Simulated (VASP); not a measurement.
# Cs (I4/mmm) in VASP: notebook, part 2 of 2

VASP 6.6.1. Earlier steps stand in the parts before.

### Step 3. Single point, PBEsol

This run uses another cell than the first one, of 108.77 Å³/atom.

Input file INCAR:

```
PREC = Accurate
ENCUT = 520
EDIFF = 1E-6
ISMEAR = -1
SIGMA = 0.05
LREAL = False
LASPH = True
NELM = 60
ALGO = Normal
ISIF = 2
LWAVE = False
LCHARG = False
GGA = PS
NBANDS = 10
```

Input file KPOINTS:

```
Automatic mesh
0
Gamma
  7 7 7
```

Input file POSCAR:

```
Cs
1.0
   -2.6741037945      2.6741037945      3.8025421596
    2.6741037945     -2.6741037945      3.8025421596
    2.6741037945      2.6741037945     -3.8025421596
Cs
1
Direct
    0.0000000000      0.0000000000      0.0000000000
```

Potentials or basis: VASP PAW PBE potentials, release 64 (Cs_sv).

On the command line:

```sh
$ cat potpaw_PBE.64/Cs_sv/POTCAR > POTCAR
$ mpirun -np 1 vasp_std > vasp.out
```

Run time: 21 s. Hardware: 1 thread of Intel Xeon Platinum 8259CL at 2.50GHz (Skylake/Cascade Lake), shared host; peak memory 0.24 GiB.

The run converged. Its results:

| Property | Result |
| --- | --- |
| Free energy | -0.9541 eV |
| Pressure | 0.0 GPa |
| Band gap on the k mesh | zero (an odd number of electrons rules out a gap without spin polarisation) |

Levels at points of the mesh, in eV from the Fermi level:
| k point | band 3 | band 4 | band 5 | band 6 | band 7 | band 8 |
| --- | --- | --- | --- | --- | --- | --- |
| (0.00, 0.00, 0.00) | -10.55 | -10.55 | -1.77 | 2.45 | 2.46 | 2.46 |

Caveat: the PAW data sets were made with another functional, which shifts forces and pressure a little; spin-orbit coupling is left out, which moves the levels of the heavy elements.

### Step 4. Single point, PBE

This run uses another cell than the first one, of 115.52 Å³/atom.

Input file INCAR:

```
PREC     = Accurate       # precision mode
ENCUT    = 520            # plane-wave cutoff, eV
EDIFF    = 1E-6           # SCF threshold, eV
ISMEAR   = -1             # smearing method
SIGMA    = 0.05           # smearing width, eV
LREAL    = F              # projectors in reciprocal space
LASPH    = T              # aspherical terms in the spheres
NELM     = 60             # most SCF steps
ALGO     = Fast           # electronic algorithm
ISIF     = 2              # what is computed and relaxed
LWAVE    = F              # write WAVECAR
LCHARG   = F              # write CHGCAR
GGA      = PE             # functional
NBANDS   = 10             # bands
```

Input file KPOINTS:

```
regular mesh
0
Gamma
  7 7 7
```

Input file POSCAR:

```
Cs
1.0
   -2.7072155016      2.7072155016      3.9405877901
    2.7072155016     -2.7072155016      3.9405877901
    2.7072155016      2.7072155016     -3.9405877901
Cs
1
Direct
    0.0000000000      0.0000000000      0.0000000000
```

Potentials or basis: VASP PAW PBE potentials, release 64 (Cs_sv).

On the command line:

```sh
$ cat potpaw_PBE.64/Cs_sv/POTCAR > POTCAR
$ mpirun -np 1 vasp_std > vasp.out
```

OUTCAR:

```text
PREC = Accurate
   ENCUT = 520
   EDIFF = 1E-6
   ISMEAR = -1
   LREAL = F
   LASPH = T
   NELM = 60
   ISIF = 2
   GGA = PE

 ion  position               nearest neighbor table
   1  0.000  0.000  0.000-

  LATTYP: Found a body centered tetragonal cell.
 ALAT       =     5.4144310032
 C/A-ratio  =     1.4555870369

  Lattice vectors:

 A1 = (  -2.7072155016,   2.7072155016,   3.9405877901)
 A2 = (   2.7072155016,  -2.7072155016,   3.9405877901)
[... 491 lines left out ...]
      9       4.2683      0.00000
     10       4.6374      0.00000

 [... further k-points ...]

------------------------ aborting loop because EDIFF is reached ----------------------------------------

  FORCE on cell =-STRESS in cart. coord.  units (eV):
  Direction    XX          YY          ZZ          XY          YZ          ZX
  --------------------------------------------------------------------------------------
  -------------------------------------------------------------------------------------
  Total        0.0102706      0.0102706     -0.0155877      0.0000000      0.0000000      0.0000000
  in kB        0.1424428      0.1424428     -0.2161856      0.0000000      0.0000000      0.0000000
  external PRESSURE =       0.0229000 kB  Pullay stress =       0.0000000 kB

 VOLUME and BASIS-vectors are now :
 -----------------------------------------------------------------------------
  energy-cutoff  :      520.00
  volume of cell :      115.52
      direct lattice vectors                 reciprocal lattice vectors
    -2.707215502  2.707215502  3.940587790     0.000000000  0.184691614  0.126884624
     2.707215502 -2.707215502  3.940587790     0.184691614  0.000000000  0.126884624
     2.707215502  2.707215502 -3.940587790     0.184691614  0.184691614  0.000000000

 POSITION                                       TOTAL-FORCE (eV/Angst)
 -----------------------------------------------------------------------------------
      0.00000      0.00000      0.00000         0.000000      0.000000      0.000000
 -----------------------------------------------------------------------------------
    total drift:                               -0.000000      0.000000      0.000000

  FREE ENERGIE OF THE ION-ELECTRON SYSTEM (eV)
  ---------------------------------------------------
  free  energy   TOTEN  =        -0.8619023049 eV

  energy  without entropy=       -0.8555652074  energy(sigma->0) =       -0.85873376
```

OSZICAR:

```text
N       E                     dE             d eps       ncg     rms          rms(c)
DAV:   1     0.517048069853E+02    0.51705E+02   -0.29475E+03   800   0.630E+02
DAV:   2     0.397023631648E+01   -0.47735E+02   -0.46375E+02  1086   0.109E+02
DAV:   3    -0.792765809898E+00   -0.47630E+01   -0.47583E+01   926   0.399E+01
DAV:   4    -0.860233362639E+00   -0.67468E-01   -0.67458E-01  1062   0.559E+00
DAV:   5    -0.860565789459E+00   -0.33243E-03   -0.33241E-03  1080   0.345E-01    0.128E-01
RMM:   6    -0.860963881667E+00   -0.39809E-03   -0.10259E-03   869   0.164E-01    0.889E-02
RMM:   7    -0.861846010629E+00   -0.88213E-03   -0.38965E-03   890   0.311E-01    0.365E-02
RMM:   8    -0.861898487224E+00   -0.52477E-04   -0.19744E-04  1035   0.890E-02    0.566E-03
RMM:   9    -0.861901583667E+00   -0.30964E-05   -0.38255E-05  1162   0.308E-02    0.311E-03
RMM:  10    -0.861902304863E+00   -0.72120E-06   -0.87602E-06  1139   0.135E-02
   1 F= -.86190230E+00 E0= -.85873376E+00  d E =-.633710E-02
```

Wall time 32 s (1 thread of Intel Xeon Platinum 8259CL at 2.50GHz (Skylake/Cascade Lake), shared host); peak memory 0.26 GiB.

What came out:

| Property | Result |
| --- | --- |
| Free energy | -0.8619 eV |
| Pressure | 0.0 GPa |
| Band gap on the k mesh | zero (an odd number of electrons rules out a gap without spin polarisation) |

Caveat: spin-orbit coupling is left out, which moves the levels of the heavy elements.

### Step 5. Single point, revPBE

This run uses another cell than the first one, of 129.20 Å³/atom.

Input file INCAR:

```
SYSTEM = Cs
PREC     = Accurate       ! precision mode
ENCUT    = 520            ! plane-wave cutoff, eV
EDIFF    = 1E-6           ! SCF threshold, eV
ISMEAR   = -1             ! smearing method
SIGMA    = 0.05           ! smearing width, eV
LREAL    = .False.        ! projectors in reciprocal space
LASPH    = .True.         ! aspherical terms in the spheres
NELM     = 100            ! most SCF steps
ALGO     = Fast           ! electronic algorithm
ISIF     = 2              ! what is computed and relaxed
LWAVE    = .False.        ! write WAVECAR
LCHARG   = .False.        ! write CHGCAR
GGA      = RE             ! functional
NBANDS   = 10             ! bands
```

Input file KPOINTS:

```
regular mesh
0
Gamma
  7 7 7
  0 0 0
```

Input file POSCAR:

```
Cs
1.0
   -2.8091470114      2.8091470114      4.0931521316
    2.8091470114     -2.8091470114      4.0931521316
    2.8091470114      2.8091470114     -4.0931521316
Cs
1
Direct
    0.0000000000      0.0000000000      0.0000000000
```

On the command line:

```sh
$ cat potpaw_PBE.64/Cs_sv/POTCAR > POTCAR
$ mpirun -np 1 vasp_std > vasp.out
```

It took 37 s on 1 thread of Intel Xeon Platinum 8259CL at 2.50GHz (Skylake/Cascade Lake), shared host; peak memory 0.26 GiB.

Results (log left out):

* Free energy: -0.7635 eV
* Pressure: 0.0 GPa
* Band gap on the k mesh: zero (an odd number of electrons rules out a gap without spin polarisation)

Levels at points of the mesh, in eV from the Fermi level:
| k point | band 1 | band 2 | band 3 | band 4 | band 5 | band 6 | band 7 | band 8 | band 9 | band 10 |
| --- | --- | --- | --- | --- | --- | --- | --- | --- | --- | --- |
| (0.00, 0.00, 0.00) | -24.01 | -10.78 | -10.78 | -10.78 | -1.59 | 2.31 | 2.40 | 2.40 | 3.26 | 3.43 |

Caveat: the PAW data sets were made with another functional, which shifts forces and pressure a little; spin-orbit coupling is left out, which moves the levels of the heavy elements.

### Step 6. Single point, RPBE

This run uses another cell than the first one, of 131.18 Å³/atom.

Input file INCAR:

```
PREC = Accurate ; ENCUT = 520
EDIFF = 1E-7 ; ISMEAR = -1
SIGMA = 0.05 ; LREAL = False
LASPH = True ; NELM = 100
ALGO = Normal ; ISIF = 2
LWAVE = False ; LCHARG = True
GGA = RP ; LELF = True
LVHAR = True ; NBANDS = 10
```

Input file KPOINTS:

```
regular mesh
0
Gamma
  7 7 7
```

Input file POSCAR:

```
Cs
1.0
   -2.8214383733      2.8214383733      4.1197813210
    2.8214383733     -2.8214383733      4.1197813210
    2.8214383733      2.8214383733     -4.1197813210
Cs
1
Direct
    0.0000000000      0.0000000000      0.0000000000
```

Potentials or basis: VASP PAW PBE potentials, release 64 (Cs_sv).

On the command line:

```sh
$ cat potpaw_PBE.64/Cs_sv/POTCAR > POTCAR
$ mpirun -np 1 vasp_std > vasp.out
```

It took 49 s on 1 thread of Intel Xeon Platinum 8259CL at 2.50GHz (Skylake/Cascade Lake), shared host; peak memory 0.31 GiB.

The run converged. Its results:

* Free energy: -0.7482 eV
* Pressure: 0.0 GPa
* Band gap on the k mesh: zero (an odd number of electrons rules out a gap without spin polarisation)

Levels at points of the mesh, in eV from the Fermi level:
| k point | band 3 | band 4 | band 5 | band 6 | band 7 | band 8 |
| --- | --- | --- | --- | --- | --- | --- |
| (0.00, 0.00, 0.00) | -10.80 | -10.80 | -1.57 | 2.30 | 2.39 | 2.39 |

Caveat: the PAW data sets were made with another functional, which shifts forces and pressure a little; spin-orbit coupling is left out, which moves the levels of the heavy elements.

### Step 7. Overview

| level | potentials or basis | cell | gap on the mesh (eV) | pressure (GPa) |
| --- | --- | --- | --- | --- |
| LDA | VASP PAW LDA potentials, release 64 (Cs_sv) | a = 5.177 Å, angles 121.1, 121.1, 88.1°, 1 atom | none | 0.0 |
| PBEsol | VASP PAW PBE potentials, release 64 (Cs_sv) | a = 5.363 Å, angles 120.2, 120.2, 89.7°, 1 atom | none | 0.0 |
| PBE | VASP PAW PBE potentials, release 64 (Cs_sv) | a = 5.494 Å, angles 121.0, 121.0, 88.3°, 1 atom | none | 0.0 |
| revPBE | VASP PAW PBE potentials, release 64 (Cs_sv) | a = 5.704 Å, angles 121.0, 121.0, 88.3°, 1 atom | none | 0.0 |
| RPBE | VASP PAW PBE potentials, release 64 (Cs_sv) | a = 5.735 Å, angles 121.1, 121.1, 88.2°, 1 atom | none | 0.0 |

Alike in all rows: task single point; no spin polarisation; k mesh 7 × 7 × 7; cutoff (eV) 520; smearing fermi-dirac 0.05 eV.

Caveats: spin-orbit coupling is left out, which moves the levels of the heavy elements; the PAW data sets were made with another functional, which shifts forces and pressure a little (at least some runs).

Total energies depend on the potentials used, so only differences within one code and one set of settings carry meaning.
